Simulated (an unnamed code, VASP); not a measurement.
# SnO: VASP beside the unnamed code

```
CELL_PARAMETERS angstrom
2.71312 -2.71310 0.00000
2.71312 2.71310 0.00000
0.00000 0.00000 9.52714
ATOMIC_POSITIONS crystal
Sn 0.75001 0.24999 0.87162
Sn 0.24999 0.75001 0.12838
Sn 0.74999 0.25001 0.37162
Sn 0.25001 0.74999 0.62838
O 0.25000 0.25000 0.25000
O 0.75000 0.75000 0.75000
O 0.25000 0.25000 0.75000
O 0.75000 0.75000 0.25000
```

Alike in both runs: task relaxation of cell and atoms; functional PBE; dispersion D3(BJ); k mesh 10 × 10 × 4; occupations gaussian, width 0.1 eV; no spin polarisation.

|  | VASP | unnamed code |
| --- | --- | --- |
| version | VASP 6.6.1 | unnamed code |
| potentials or method | VASP PAW PBE potentials, release 64 (Sn_d, O) | scalar-relativistic, plane waves, PAW |
| plane-wave cutoff (eV) | 600 | 420 |
| valence electrons in the cell | 80 | 80 |

VASP gave:

```
gap on the k mesh at the Fermi level, each at its own relaxed structure (eV)  : none
relaxed volume (Å³/atom)                                                      : 17.45
relaxed length of the cell vector where the two differ most in proportion (Å) : 9.487
```

Q: Estimate the unnamed code's values.

A: gap on the k mesh at the Fermi level, each at its own relaxed structure (eV): none; relaxed volume (Å³/atom): 17.53; relaxed length of the cell vector where the two differ most in proportion (Å): 9.527.

A gap of «none» marks a metal or a gap that the smearing closes. The unnamed code's warnings: near symmetry operation missed by atoms.

Time and hardware:

- unnamed code: 71 s of wall time on 2 threads of an Arm Neoverse N1, started by `dft run input.yaml --threads 2 --pin off --max-ram 5120MiB --backend cpu --events-out ev --progress --plain --runs-dir out`.

Each run was timed once on a shared host, so it is rough. The unnamed code's time covers its whole relaxation, of 2 steps. The unnamed code was a development build. These times show the scale of the cost.
